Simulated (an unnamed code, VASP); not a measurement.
## One calculation of Tl, two programs

Contents of INCAR:

```
PREC = Accurate ; ENCUT = 520
EDIFF = 1E-8 ; ISMEAR = -1
SIGMA = 0.05 ; LREAL = F
LASPH = T ; NELM = 100
ALGO = Normal ; ISIF = 2
LWAVE = F ; LCHARG = F
LEFG = T ; NBANDS = 20
```

Contents of KPOINTS:

```
regular mesh
0
Gamma
  11 11 6
```

File POSCAR:

```
Tl
1.0
    3.4559983565      0.0000000000      0.0000000000
   -1.7279991783      2.9929823722      0.0000000000
    0.0000000000      0.0000000000      5.5250000000
Tl
2
Direct
    0.3333333333      0.6666666667      0.2500000000
    0.6666666667      0.3333333333      0.7500000000
```

Input for the unnamed code:

```yaml
crystal:
  lattice:
    - [3.4559983565, 0.0, 0.0]
    - [-1.7279991783, 2.9929823722, 0.0]
    - [0.0, 0.0, 5.525]
  atoms:
    - { symbol: Tl, position: [0.3333333333, 0.6666666667, 0.25] }
    - { symbol: Tl, position: [0.6666666667, 0.3333333333, 0.75] }
kpoints:
  mp_grid: { grid: [11, 11, 6] }
  band_path:
    path:
      - [0.0, 0.0, 0.0]
      - [0.5, 0.0, 0.0]
      - [0.3333333333, 0.3333333333, 0.0]
      - [0.0, 0.0, 0.0]
      - [0.0, 0.0, 0.5]
      - [0.5, 0.0, 0.5]
      - [0.3333333333, 0.3333333333, 0.5]
      - [0.0, 0.0, 0.5]
      - [0.5, 0.0, 0.5]
    npoints: 5
scf:
  occupations: { method: fermi_dirac, width: 0.05 }
hamiltonian:
  xc: lda
  pseudopotentials: { kind: paw }
output:
  forces: true
  stress: true
  eigenvalues: true
  efg: { contact_densities: true }
  write_density: true
  write_potential: true
  elf: true
  volumetric_format: npy
```

Alike in both runs: task electric field gradients; functional LDA; k mesh 11 × 11 × 6; occupations fermi-dirac, width 0.05 eV; no spin polarisation.

|  | VASP | unnamed code |
| --- | --- | --- |
| version | VASP 6.6.1 | unnamed code |
| potentials or method | VASP PAW LDA potentials, release 64 (Tl_d) | PAW with the unnamed code's default frozen-core files, scalar-relativistic |
| plane-wave cutoff (eV) | 520 | 420 |
| valence electrons in the cell | 26 | 26 |

```tsv
	VASP	unnamed code	unnamed code less VASP
pressure (GPa)	-1.7	-1.8	-0.04
size of Vzz on the site where it differs most (V/Å²)	23.0	23.2	+0.15
```

LDA's correlation is that of Perdew and Zunger in VASP and of Perdew and Wang (1992) in the unnamed code.

Spin-orbit coupling is off throughout.

Time and hardware:

- unnamed code: 7.5 s of wall time on 1 thread of an Arm Neoverse V1, started by `dft run input.yaml --threads 1 --pin off --max-ram 2048MiB --backend cpu --events-out ev --progress --plain --runs-dir out`.

Each run was timed once on a shared host, so it is rough. A run may also have computed things that aren't shown. The unnamed code was a development build.
